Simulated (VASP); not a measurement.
Here is a VASP 6.6.1 calculation.

INCAR

```
SYSTEM = Mg2CdN2
PREC = Accurate ; ENCUT = 520
EDIFF = 1E-7 ; ISMEAR = 0
SIGMA = 0.03 ; LREAL = .FALSE.
LASPH = .TRUE. ; NELM = 100
ALGO = Normal ; ISIF = 2
LWAVE = .FALSE. ; LCHARG = .FALSE.
NBANDS = 21
```

KPOINTS

```
Automatic mesh
0
G
  12 12 6
  0 0 0
```

The input POSCAR:

```
Mg2CdN2
1.0
    3.5528825911      0.0000000000      0.0000000000
   -1.7764412955      3.0768865806      0.0000000000
    0.0000000000      0.0000000000      5.5051245259
Mg Cd N
2 1 2
Direct
    0.6666666667      0.3333333333      0.1534420000
    0.3333333333      0.6666666667      0.8465580000
    0.0000000000      0.0000000000      0.5000000000
    0.6666666667      0.3333333333      0.7722310000
    0.3333333333      0.6666666667      0.2277690000
```

Potentials or basis: VASP PAW LDA potentials, release 64 (Mg, Cd, N).

Command:

```sh
$ cat potpaw_LDA.64/Mg/POTCAR potpaw_LDA.64/Cd/POTCAR potpaw_LDA.64/N/POTCAR > POTCAR
$ mpirun -np 1 vasp_std > vasp.out
```

Predict the pressure.

0.0 GPa.

Estimate the band gap on the k mesh.

0.71 eV (least direct gap 1.07 eV).

Forces on the atoms (eV/Å):
```
Mg   0.000  0.000  0.262
Mg   0.000  0.000 -0.262
Cd   0.000  0.000  0.000
N    0.000  0.000 -0.406
N    0.000  0.000  0.406
```

Caveat: the cell differs from its parent crystal (strain +0.000 along x and y, -0.080 along z); the stress differs along the axes, from -3 to 6 GPa; semilocal functionals underestimate gaps, and a narrow one can read as zero. A k mesh can miss the band edges.

The LDA single point behind this (5 atoms in its input) needed 62 s of wall time on one MPI rank of AMD EPYC 9R45 (Zen 5). The host was shared with other jobs, which can slow a run.
